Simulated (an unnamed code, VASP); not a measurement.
## One calculation of KCd2P2, two programs

```
CELL_PARAMETERS angstrom
4.02923 0.00000 0.00000
-2.01461 3.48941 0.00000
0.00000 0.00000 8.58665
ATOMIC_POSITIONS crystal
K 0.00000 0.00000 0.00000
Cd 0.33333 0.66667 0.50000
Cd 0.66667 0.33333 0.50000
P 0.33333 0.66667 0.00000
P 0.66667 0.33333 0.00000
```

Alike in both runs: task relaxation of cell and atoms; functional PBE; k mesh 6 × 6 × 2; occupations gaussian, width 0.1 eV; no spin polarisation.

|  | VASP | unnamed code |
| --- | --- | --- |
| version | VASP 6.6.1 | unnamed code |
| potentials or method | VASP PAW PBE potentials, release 64 (K_sv, Cd, P) | scalar-relativistic, plane waves, PAW |
| plane-wave cutoff (eV) | 500 | 420 |
| valence electrons in the cell | 43 | 59 |

|  | VASP | unnamed code | unnamed code less VASP |
| --- | --- | --- | --- |
| gap on the k mesh at the Fermi level, each at its own relaxed structure (eV) | none | none | - |
| relaxed volume (Å³/atom) | 26.42 | 26.27 | -0.155 |
| relaxed length of the cell vector where the two differ most in proportion (Å) | 5.379 | 5.365 | -0.0134 |

A gap of «none» marks a metal or a gap that the smearing closes. VASP's potentials hold 43 valence electrons a cell and the unnamed code's 59, so a difference there can come from the potentials and not from the codes.

The k mesh is coarse, so the values compare programs but aren't converged.

Time and hardware:

- unnamed code: 56 s of wall time on 1 thread of an Intel Xeon 6975P-C (Granite Rapids), started by `dft run input.yaml --threads 1 --pin off --max-ram 2560MiB --backend cpu --events-out ev --progress --plain --runs-dir out`.

Each run was timed once on a host shared with other jobs, which can slow it. The unnamed code's time covers its whole relaxation, of 18 steps. The unnamed code was a development build. These times show the scale of the cost.
